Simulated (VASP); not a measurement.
Runs of VASP 6.6.1 on Co. The structure is that of space group Fm-3m (No. 225), or close to it. The cells are those of the table. 

| task | cell | k mesh | cutoff (eV) | gap on the mesh (eV) | pressure (GPa) |
| --- | --- | --- | --- | --- | --- |
| single point | a = 2.378 Å, angles 60.0°, 1 atom | 18 × 18 × 18 | 520 | none | 11.5 |
| single point | a = 2.411 Å, angles 60.0°, 1 atom | 26 × 26 × 26 | 520 | none | -1.0 |
| single point | a = 2.345 Å, angles 60.0°, 1 atom | 18 × 18 × 18 | 520 | none | (a) |
| single point | a = 2.473 Å, angles 60.0°, 1 atom | 18 × 18 × 18 | 520 | none | -18.8 |
| relaxation of cell and atoms | relaxed from a = 2.502 Å, angles 60.0°, 1 atom | 15 × 15 × 15 | 600 | none | 0.0 |

Alike in all rows: level PBEsol; potentials or basis VASP PAW PBE potentials, release 64 (Co); no spin polarisation; smearing fermi-dirac 0.1 eV.

**Question.** Fill in the values left out.

**Answer.** (a) 27.4.

Caveats: the PAW data sets were made with another functional, which shifts forces and pressure a little; the run has no spin polarisation.

A gap of «none» marks levels without a gap at the run's occupations.

Wall times: PBEsol single point (4 runs), 20 to 40 s each; PBEsol cell relaxation, 50 s. They ran on one MPI rank of Intel Xeon Platinum 8259CL (Skylake/Cascade Lake). Launch command: `mpirun -np 1 vasp_std > vasp.out`. Each time covers all that its run computed. The hosts were shared with other jobs.
